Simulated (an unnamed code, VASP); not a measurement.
# MgCd2TeSe2: VASP beside the unnamed code

The input INCAR:

```
ALGO = Normal ; EDIFF = 1E-6
ENCUT = 520 ; GGA = PE
ISIF = 2 ; ISMEAR = 0
LASPH = T ; LCHARG = F
LREAL = F ; LWAVE = F
NBANDS = 31 ; NELM = 60
PREC = Accurate ; SIGMA = 0.1
```

File KPOINTS:

```
k-points
0
Gamma
  4 4 2
```

The input POSCAR:

```
MgCd2TeSe2
1.0
    4.6191185900      0.0000000000      0.0000000000
    0.0000000000      4.6191185900      0.0000000000
    0.0000000000      0.0000000000      8.9856278700
Mg Cd Te Se
1 2 1 2
Direct
    0.5000000000      0.5000000000      0.5000000000
    0.0000000000      0.0000000000      0.2377023200
    0.0000000000      0.0000000000      0.7622976800
    0.0000000000      0.0000000000      0.0000000000
    0.5000000000      0.5000000000      0.0000000000
    0.0000000000      0.0000000000      0.5000000000
```

Input for the unnamed code:

```yaml
crystal:
  lattice:
    - [4.61911859, 0.0, 0.0]
    - [0.0, 4.61911859, 0.0]
    - [0.0, 0.0, 8.98562787]
  atoms:
    - { symbol: Mg, position: [0.5, 0.5, 0.5] }
    - { symbol: Cd, position: [0.0, 0.0, 0.23770232] }
    - { symbol: Cd, position: [0.0, 0.0, 0.76229768] }
    - { symbol: Te, position: [0.0, 0.0, 0.0] }
    - { symbol: Se, position: [0.5, 0.5, 0.0] }
    - { symbol: Se, position: [0.0, 0.0, 0.5] }
basis:
  ecutwfc: 420
kpoints:
  mp_grid: { grid: [4, 4, 2] }
hamiltonian:
  xc: pbe
scf:
  occupations: { method: gaussian, width: 0.1 }
  lower_state_search: "off"
output:
  forces: true
  stress: true
  eigenvalues: true
```

Alike in both runs: task single point; functional PBE; k mesh 4 × 4 × 2; occupations gaussian, width 0.1 eV; no spin polarisation.

|  | VASP | unnamed code |
| --- | --- | --- |
| version | VASP 6.6.1 | unnamed code |
| potentials or method | VASP PAW PBE potentials, release 64 (Mg, Cd, Te, Se) | scalar-relativistic, plane waves, PAW |
| plane-wave cutoff (eV) | 520 | 420 |
| valence electrons in the cell | 44 | 98 |

```csv
,VASP,unnamed code,unnamed code less VASP
gap on the k mesh at the Fermi level (eV),none,none,-
pressure (GPa),15.9,15.7,-0.18
"traceless stress, the component that is largest in VASP (GPa)",35.54,35.20,-0.344
rms of the force components (eV/Å),2.984,3.010,+0.0254
```

Atom by atom the forces differ by 0.025 eV/Å (rms over components). A gap of «none» marks a metal or a gap that the smearing closes. VASP's potentials hold 44 valence electrons a cell and the unnamed code's 98, so a difference there can come from the potentials and not from the codes.

Neither program's run includes spin-orbit coupling.

Time and hardware:

- unnamed code: 6.5 s of wall time on 1 thread of an Arm Neoverse V2, started by `dft run input.yaml --threads 1 --pin off --max-ram 2560MiB --backend cpu --events-out ev --progress --plain --runs-dir out`.

Each time is that of a single run on a host shared with other jobs, which can slow it. A time includes anything else that the run computed. The unnamed code was a development build.
